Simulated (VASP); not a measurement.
# Cd2S (P-4m2) in VASP: single point with PBE

Aim: the single point of Cd2S with PBE.

All numbers are computed with VASP 6.6.1; they aren't measurements. Logs are shortened: lines on timing, memory, paths and dates and some standing lists are left out, and cuts for length are marked.

## (1) The cell of the first run

The structure is tetragonal, space group P-4m2 (No. 115). The conventional cell has a = 4.142 Å, b = 4.142 Å, c = 9.017 Å, α = 90.00°, β = 90.00°, γ = 90.00°. Cd (site symmetry 2mm) has 2 S at 2.61 Å and 5 Cd at 2.79 to 3.24 Å within 3.4 Å. Cd (site symmetry -4m2) has 4 S at 2.57 Å within 3.4 Å. Cd (site symmetry -4m2) has 12 Cd at 3.24 to 4.14 Å and 4 S at 3.64 Å within 4.3 Å. S (site symmetry 2mm) has 4 Cd at 2.57 to 2.61 Å within 3.4 Å.

## (2) Single point, PBE

Contents of INCAR:

```
PREC     = Accurate       # precision mode
ENCUT    = 500            # plane-wave cutoff, eV
EDIFF    = 1E-6           # SCF threshold, eV
ISMEAR   = 0              # smearing method
SIGMA    = 0.1            # smearing width, eV
LREAL    = False          # projectors in reciprocal space
LASPH    = True           # aspherical terms in the spheres
NELM     = 120            # most SCF steps
ALGO     = Normal         # electronic algorithm
ISIF     = 2              # what is computed and relaxed
LWAVE    = False          # write WAVECAR
LCHARG   = True           # write CHGCAR
GGA      = PE             # functional
LELF     = True           # ELF
LVHAR    = True         
NBANDS   = 39             # bands
GGA_COMPAT= False
```

Contents of KPOINTS:

```
Automatic mesh
0
Gamma
  4 4 2
```

Contents of POSCAR:

```
Cd2S
1.0
    4.1416774401      0.0000000000      0.0000000000
    0.0000000000      4.1416774401      0.0000000000
    0.0000000000      0.0000000000      9.0167469674
Cd S
4 2
Direct
    0.5000000000      0.5000000000      0.3452657860
    0.5000000000      0.5000000000      0.6547342140
    0.0000000000      0.0000000000      0.0000000000
    0.0000000000      0.0000000000      0.5000000000
    0.0000000000      0.5000000000      0.1684525747
    0.5000000000      0.0000000000      0.8315474253
```

Potentials or basis: VASP PAW PBE potentials, release 64 (Cd, S).

Run with:

```sh
> cat potpaw_PBE.64/Cd/POTCAR potpaw_PBE.64/S/POTCAR > POTCAR
> mpirun -np 1 vasp_std > vasp.out
```

OUTCAR:

```text
PREC = Accurate
   ENCUT = 500
   EDIFF = 1E-6
   ISMEAR = 0
   LREAL = False
   LASPH = True
   NELM = 120
   ISIF = 2
   GGA = PE

 ion  position               nearest neighbor table
   1  0.500  0.500  0.345-   5 2.61   5 2.61   2 2.79   4 3.24   4 3.24   4 3.24   4 3.24
   2  0.500  0.500  0.655-   6 2.61   6 2.61   1 2.79   4 3.24   4 3.24   4 3.24   4 3.24
   3  0.000  0.000  0.000-   5 2.57   6 2.57   5 2.57   6 2.57
   4  0.000  0.000  0.500-   1 3.24   2 3.24   1 3.24   2 3.24   1 3.24   2 3.24   1 3.24   2 3.24

   5  0.000  0.500  0.168-   3 2.57   3 2.57   1 2.61   1 2.61
   6  0.500  0.000  0.832-   3 2.57   3 2.57   2 2.61   2 2.61

  LATTYP: Found a simple tetragonal cell.
 ALAT       =     4.1416774401
 C/A-ratio  =     2.1770760997

  Lattice vectors:

 A1 = (   4.1416774401,   0.0000000000,   0.0000000000)
 A2 = (   0.0000000000,   4.1416774401,   0.0000000000)
 A3 = (   0.0000000000,   0.0000000000,   9.0167469674)

Analysis of symmetry for initial positions (statically):
=====================================================================
 Subroutine PRICEL returns:
 Original cell was already a primitive cell.

 Routine SETGRP: Setting up the symmetry group for a
 simple tetragonal supercell.

 Subroutine GETGRP returns: Found  8 space group operations
 (whereof  8 operations were pure point group operations)
 out of a pool of 16 trial point group operations.

The static configuration has the point symmetry D_2d.

Analysis of symmetry for dynamics (positions and initial velocities):
=====================================================================
 Subroutine PRICEL returns:
 Original cell was already a primitive cell.

 Routine SETGRP: Setting up the symmetry group for a
 simple tetragonal supercell.

 Subroutine GETGRP returns: Found  8 space group operations
 (whereof  8 operations were pure point group operations)
 out of a pool of 16 trial point group operations.

The dynamic configuration has the point symmetry D_2d.

 Subroutine INISYM returns: Found  8 space group operations
 (whereof  8 operations are pure point group operations),
 and found     1 'primitive' translations

----------------------------------------------------------------------------------------

                                     Primitive cell

  volume of cell :     154.6687

  direct lattice vectors                    reciprocal lattice vectors
     4.141677440  0.000000000  0.000000000     0.241448064  0.000000000  0.000000000
     0.000000000  4.141677440  0.000000000     0.000000000  0.241448064  0.000000000
     0.000000000  0.000000000  9.016746967     0.000000000  0.000000000  0.110904742

  length of vectors
     4.141677440  4.141677440  9.016746967     0.241448064  0.241448064  0.110904742

  position of ions in fractional coordinates (direct lattice)
     0.500000000  0.500000000  0.345265786
     0.500000000  0.500000000  0.654734214
     0.000000000  0.000000000  0.000000000
     0.000000000  0.000000000  0.500000000
     0.000000000  0.500000000  0.168452575
     0.500000000  0.000000000  0.831547425

  ion indices of the primitive-cell ions
   primitive index   ion index
                 1           1
                 2           2
                 3           3
                 4           4
                 5           5
                 6           6

----------------------------------------------------------------------------------------

 KPOINTS: Automatic mesh

Automatic generation of k-mesh.
 Grid dimensions read from file:
 generate k-points for:    4    4    2

 Generating k-lattice:

  Cartesian coordinates                     Fractional coordinates (reciprocal lattice)
     0.060362016  0.000000000  0.000000000     0.250000000  0.000000000  0.000000000
     0.000000000  0.060362016  0.000000000     0.000000000  0.250000000  0.000000000
     0.000000000  0.000000000  0.055452371     0.000000000  0.000000000  0.500000000

  Length of vectors
     0.060362016  0.060362016  0.055452371

  Shift w.r.t. Gamma in fractional coordinates (k-lattice)
     0.000000000  0.000000000  0.000000000

 Subroutine IBZKPT returns following result:
 ===========================================

 Found     12 irreducible k-points:

 Following reciprocal coordinates:
            Coordinates               Weight
  0.000000  0.000000  0.000000      1.000000
  0.250000  0.000000  0.000000      4.000000
  0.500000  0.000000  0.000000      2.000000
  0.250000  0.250000  0.000000      4.000000
  0.500000  0.250000  0.000000      4.000000
  0.500000  0.500000  0.000000      1.000000
  0.000000  0.000000  0.500000      1.000000
  0.250000  0.000000  0.500000      4.000000
  0.500000  0.000000  0.500000      2.000000
  0.250000  0.250000  0.500000      4.000000
  0.500000  0.250000  0.500000      4.000000
  0.500000  0.500000  0.500000      1.000000
   k-points           NKPTS =     12   k-points in BZ     NKDIM =     12   number of bands    NBANDS=     39
   number of dos      NEDOS =    301   number of ions     NIONS =      6
   total plane-waves  NPLWV =  63000
   dimension x,y,z NGX =    30 NGY =   30 NGZ =   70
   dimension x,y,z NGXF=    60 NGYF=   60 NGZF=  140
   ions per type =               4   2
   NGX,Y,Z   is equivalent  to a cutoff of  12.04, 12.04, 12.91 a.u.
   NGXF,Y,Z  is equivalent  to a cutoff of  24.08, 24.08, 25.81 a.u.
 SYSTEM =  unknown system
   PREC   = accura    normal or accurate (medium, high low for compatibility)
   ISTART =      0    job   : 0-new  1-cont  2-samecut
   ICHARG =      2    charge: 1-file 2-atom 10-const
   ISPIN  =      1    spin polarized calculation?
   LNONCOLLINEAR =      F non collinear calculations
   LSORBIT =      F    spin-orbit coupling
   LASPH  =      T    aspherical Exc in radial PAW
   ENCUT  =  500.0 eV  36.75 Ry    6.06 a.u.   7.55  7.55 16.44*2*pi/ulx,y,z
   NELM   =    120;   NELMIN=  2; NELMDL= -5     # of ELM steps
   EDIFF  = 0.1E-05   stopping-criterion for ELM
   LREAL  =      F    real-space projection
   EDIFFG = 0.1E-04   stopping-criterion for IOM
   NSW    =      0    number of steps for IOM
   IBRION =     -1    ionic relax: 0-MD 1-quasi-New 2-CG
   NFREE  =      0    steps in history (QN), initial steepest desc. (CG)
   ISIF   =      2    stress and relaxation
   ISYM   =      2    0-nonsym 1-usesym 2-fastsym
   POTIM  = 0.5000    time-step for ionic-motion
   TEBEG  =    0.0;   TEEND  =   0.0 temperature during run
   PSTRESS=    0.0 pullay stress
   NELECT =      60.0000    total number of electrons
   NUPDOWN=      -1.0000    fix difference up-down
   EMIN   =  10.00;   EMAX   =-10.00  energy-range for DOS
   EFERMI =   0.00;   METHOD = LEGACY
   ISMEAR =     0;   SIGMA  =   0.10  broadening in eV -4-tet -1-fermi 0-gaus
   EFERMI_NEDOS =   21; number of points for ismear=-14 and -15
   IALGO  =     38    algorithm
   IMIX   =      4    mixing-type and parameters
     AMIX     =   0.40;   BMIX     =  1.00
     AMIX_MAG =   1.60;   BMIX_MAG =  1.00
  volume/ion in A,a.u.               =      25.78       173.96
  Fermi-wavevector in a.u.,A,eV,Ry     =   1.193964  2.256264 19.395774  1.425549
  Thomas-Fermi vector in A             =   2.329965
   LORBIT       =      0    0 simple, 1 ext, 2 COOP (PROOUT), +10 PAW based schemes
   GGA     = PE    functional components
   LHFCALC =     F    Hartree Fock is set to
   AEXX    =    0.0000 exact exchange contribution
   IVDW    =     0    specifies the selected vdW correction
   LEPSILON=     F    determine dielectric tensor
   LRPA    =     F    only Hartree local field effects (RPA)
 non-spin polarized calculation
 Gauss-broadening in eV      SIGMA  =   0.10
  energy-cutoff  :      500.00
  volume of cell :      154.67
 maximum number of plane-waves:      3946
   NGX = 15   NGY = 15   NGZ = 33

 number of electron      59.9999990 magnetization

 Free energy of the ion-electron system (eV)
  ---------------------------------------------------
  ext. energy  EPLUGINS =         0.00000000
  ---------------------------------------------------
  free energy    TOTEN  =       -12.92499863 eV

  energy without entropy =      -12.91742944  energy(sigma->0) =      -12.92121403

 E-fermi :   2.1634     XC(G=0):  -9.3826

 val. band max:        2.0682030928   @ k =   0.5000   0.5000   0.5000
 cond. band min:       2.2014599700   @ k =   0.2500   0.2500   0.5000
 fundamental gap:      0.1332568772
 Fermi energy:         2.1634084512

 k-point     1 :       0.0000    0.0000    0.0000
  band No.  band energies     occupation
      1     -11.2206      2.00000
      2     -10.9604      2.00000
      3      -7.0132      2.00000
      4      -6.9076      2.00000
      5      -6.8115      2.00000
      6      -6.8115      2.00000
[... 31 lines left out ...]
     38       8.8591      0.00000
     39       8.8595      0.00000

 k-point     2 :       0.2500    0.0000    0.0000
  band No.  band energies     occupation
      1     -11.1093      2.00000
      2     -10.9279      2.00000
      3      -7.0096      2.00000
      4      -6.9158      2.00000
      5      -6.8616      2.00000
      6      -6.7935      2.00000
[... 31 lines left out ...]
     38       7.8673      0.00000
     39       8.5575      0.00000

 k-point     3 :       0.5000    0.0000    0.0000
  band No.  band energies     occupation
      1     -10.9481      2.00000
      2     -10.9431      2.00000
      3      -6.9772      2.00000
      4      -6.9600      2.00000
      5      -6.9079      2.00000
      6      -6.7617      2.00000
[... 31 lines left out ...]
     38       7.8104      0.00000
     39       8.1327      0.00000

 k-point     4 :       0.2500    0.2500    0.0000
  band No.  band energies     occupation
      1     -11.0134      2.00000
      2     -10.8872      2.00000
      3      -7.0005      2.00000
      4      -6.9077      2.00000
      5      -6.8294      2.00000
      6      -6.7019      2.00000
[... 31 lines left out ...]
     38       7.4168      0.00000
     39       8.1620      0.00000

 k-point     5 :       0.5000    0.2500    0.0000
  band No.  band energies     occupation
      1     -10.8824      2.00000
      2     -10.8799      2.00000
      3      -6.9822      2.00000
      4      -6.8827      2.00000
      5      -6.8435      2.00000
      6      -6.7093      2.00000
[... 31 lines left out ...]
     38       7.5497      0.00000
     39       8.4251      0.00000

 k-point     6 :       0.5000    0.5000    0.0000
  band No.  band energies     occupation
      1     -10.8163      2.00000
      2     -10.8163      2.00000
      3      -6.9972      2.00000
      4      -6.7758      2.00000
      5      -6.7758      2.00000
      6      -6.7486      2.00000
[... 31 lines left out ...]
     38       6.8604      0.00000
     39       6.8604      0.00000

 k-point     7 :       0.0000    0.0000    0.5000
  band No.  band energies     occupation
      1     -11.2042      2.00000
      2     -10.9786      2.00000
      3      -7.0069      2.00000
      4      -6.8485      2.00000
      5      -6.8463      2.00000
      6      -6.8463      2.00000
[... 31 lines left out ...]
     38       7.6823      0.00000
     39       7.6823      0.00000

 k-point     8 :       0.2500    0.0000    0.5000
  band No.  band energies     occupation
      1     -11.0986      2.00000
      2     -10.9391      2.00000
      3      -7.0099      2.00000
      4      -6.9287      2.00000
      5      -6.8776      2.00000
      6      -6.7284      2.00000
[... 31 lines left out ...]
     38       7.9919      0.00000
     39       8.2172      0.00000

 k-point     9 :       0.5000    0.0000    0.5000
  band No.  band energies     occupation
      1     -10.9478      2.00000
      2     -10.9429      2.00000
      3      -6.9770      2.00000
      4      -6.9554      2.00000
      5      -6.9023      2.00000
      6      -6.7433      2.00000
[... 31 lines left out ...]
     38       7.4121      0.00000
     39       8.8165      0.00000

 k-point    10 :       0.2500    0.2500    0.5000
  band No.  band energies     occupation
      1     -11.0062      2.00000
      2     -10.8944      2.00000
      3      -6.9958      2.00000
      4      -6.9123      2.00000
      5      -6.8306      2.00000
      6      -6.6802      2.00000
[... 31 lines left out ...]
     38       7.6390      0.00000
     39       8.2960      0.00000

 k-point    11 :       0.5000    0.2500    0.5000
  band No.  band energies     occupation
      1     -10.8823      2.00000
      2     -10.8798      2.00000
      3      -6.9714      2.00000
      4      -6.8699      2.00000
      5      -6.8231      2.00000
      6      -6.7123      2.00000
[... 31 lines left out ...]
     38       7.1955      0.00000
     39       8.6465      0.00000

 k-point    12 :       0.5000    0.5000    0.5000
  band No.  band energies     occupation
      1     -10.8163      2.00000
      2     -10.8163      2.00000
      3      -6.9776      2.00000
      4      -6.7434      2.00000
      5      -6.7434      2.00000
      6      -6.7309      2.00000
[... 31 lines left out ...]
     38       8.8634      0.00000
     39       8.9554      0.00000

------------------------ aborting loop because EDIFF is reached ----------------------------------------

  FORCE on cell =-STRESS in cart. coord.  units (eV):
  Direction    XX          YY          ZZ          XY          YZ          ZX
  --------------------------------------------------------------------------------------
  -------------------------------------------------------------------------------------
  Total        0.1974863      0.1974863      0.2467065      0.0000000      0.0000000      0.0000000
  in kB        2.0457147      2.0457147      2.5555760      0.0000000      0.0000000      0.0000000
  external PRESSURE =       2.2156685 kB  Pullay stress =       0.0000000 kB

 VOLUME and BASIS-vectors are now :
 -----------------------------------------------------------------------------
  energy-cutoff  :      500.00
  volume of cell :      154.67
      direct lattice vectors                 reciprocal lattice vectors
     4.141677440  0.000000000  0.000000000     0.241448064  0.000000000  0.000000000
     0.000000000  4.141677440  0.000000000     0.000000000  0.241448064  0.000000000
     0.000000000  0.000000000  9.016746967     0.000000000  0.000000000  0.110904742

 POSITION                                       TOTAL-FORCE (eV/Angst)
 -----------------------------------------------------------------------------------
      2.07084      2.07084      3.11317         0.000000      0.000000      0.056667
      2.07084      2.07084      5.90357         0.000000     -0.000000     -0.056667
      0.00000      0.00000      0.00000        -0.000000     -0.000000      0.000000
      0.00000      0.00000      4.50837         0.000000     -0.000000      0.000000
      0.00000      2.07084      1.51889         0.000000     -0.000000      0.006295
      2.07084      0.00000      7.49785         0.000000     -0.000000     -0.006295
 -----------------------------------------------------------------------------------
    total drift:                                0.000000      0.000000      0.000000

  FREE ENERGIE OF THE ION-ELECTRON SYSTEM (eV)
  ---------------------------------------------------
  free  energy   TOTEN  =       -12.9249986292 eV

  energy  without entropy=      -12.9174294352  energy(sigma->0) =      -12.92121403
```

Wall time 65 s (1 thread of Intel Xeon 8481C, shared host); peak memory 0.26 GiB.

Results:

| Quantity | Value |
| --- | --- |
| Free energy | -12.9250 eV |
| Pressure | 0.2 GPa |
| Largest force | 0.057 eV/Å |
| Band gap on the k mesh | zero (bands 30 and 31 overlap by 1.16 eV) |

Forces in eV/Å, atoms in the order of the input:
```
Cd   0.000  0.000  0.057
Cd   0.000  0.000 -0.057
Cd   0.000  0.000  0.000
Cd   0.000  0.000  0.000
S    0.000  0.000  0.006
S    0.000  0.000 -0.006
```

Caveat: the k points lie up to 0.38 Å⁻¹ apart, too coarse for converged energies and pressures of a metal.

The gap in the log of VASP goes by the Fermi energy; the results here count the filled bands.